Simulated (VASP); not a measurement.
A run of VASP 6.6.1:

INCAR

```
SYSTEM = B2SbN
PREC = Accurate
ENCUT = 520
EDIFF = 1E-6
ISMEAR = -1
SIGMA = 0.02
LREAL = .False.
LASPH = .True.
NELM = 120
ALGO = Normal
ISIF = 2
LWAVE = .False.
LCHARG = .False.
GGA = PE
NBANDS = 16
GGA_COMPAT = .False.
```

KPOINTS

```
regular mesh
0
Gamma
  4 4 4
  0 0 0
```

The input POSCAR:

```
B2SbN
1.0
    1.6535110000      0.9546550000      5.4203540000
   -1.6535110000      0.9546550000      5.4203540000
    0.0000000000     -1.9093100000      5.4203540000
N Sb B
1 1 2
Direct
   -0.0581746480     -0.0580542980      0.1545157442
    0.5262213538      0.4896355676      0.4875828908
    0.7907988222      0.6419748954      0.4810568181
    0.1154111706      0.0755753303      0.0985158083
```

Potentials or basis: VASP PAW PBE potentials, release 64 (N, Sb, B).

Launch:

```console
$ cat potpaw_PBE.64/N/POTCAR potpaw_PBE.64/Sb/POTCAR potpaw_PBE.64/B/POTCAR > POTCAR
$ mpirun -np 1 vasp_std > vasp.out
```

Hardware: 1 thread of Intel(R) Xeon(R) Processor (Emerald Rapids), on a shared host.

Problem. Estimate the wall time of this run.

Solution. It took 94 s on 1 thread of Intel(R) Xeon(R) Processor (Emerald Rapids), with other jobs on the host, peak memory 0.32 GiB. Counts: scf iterations 15, k points 36.
